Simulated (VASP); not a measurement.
Runs of VASP 6.6.1 on Au. The structure is that of space group P6_3/mmc (No. 194), or close to it. The cells are those of the table. This isn't the form of Au at room conditions, which is fcc.

| cell | gap on the mesh (eV) | pressure (GPa) |
| --- | --- | --- |
| a = 2.900, b = 2.900, c = 4.880 Å, angles 90.0, 90.0, 120.0°, 2 atoms | none | (b) |
| a = 2.928, b = 2.928, c = 5.024 Å, angles 90.0, 90.0, 120.0°, 2 atoms | none | -7.2 |
| a = 2.910, b = 2.910, c = 4.943 Å, angles 90.0, 90.0, 120.0°, 2 atoms | none | (a) |
| a = 2.951, b = 2.951, c = 5.135 Å, angles 90.0, 90.0, 120.0°, 2 atoms | none | -10.6 |
| a = 2.890, b = 2.890, c = 4.865 Å, angles 90.0, 90.0, 120.0°, 2 atoms | none | 0.3 |

Alike in all rows: task single point; level r2SCAN; potentials or basis VASP PAW PBE potentials, release 64 (Au); no spin polarisation; k mesh 18 × 18 × 10; cutoff (eV) 520; smearing gaussian 0.1 eV.

Problem. Fill in the values left out.

Solution. (a) -3.8; (b) -1.2.

Caveats: the PAW data sets were made with another functional, which shifts forces and pressure a little; spin-orbit coupling is left out, which moves the levels of the heavy elements; the cell stands under tension (at least some runs).

A k mesh can miss the band edges, and the runs leave out spin-orbit coupling on Au.

A gap of «none» marks levels without a gap at the run's occupations.

Cost: 5 timed runs behind this (r2SCAN single point; inputs of 2 atoms) took 2.4 to 3.5 min of wall time each (median 2.9 min), on one MPI rank of Intel Xeon 6975P-C (Granite Rapids). Launch command: `mpirun -np 1 vasp_std > vasp.out`. The hosts were shared with other jobs.
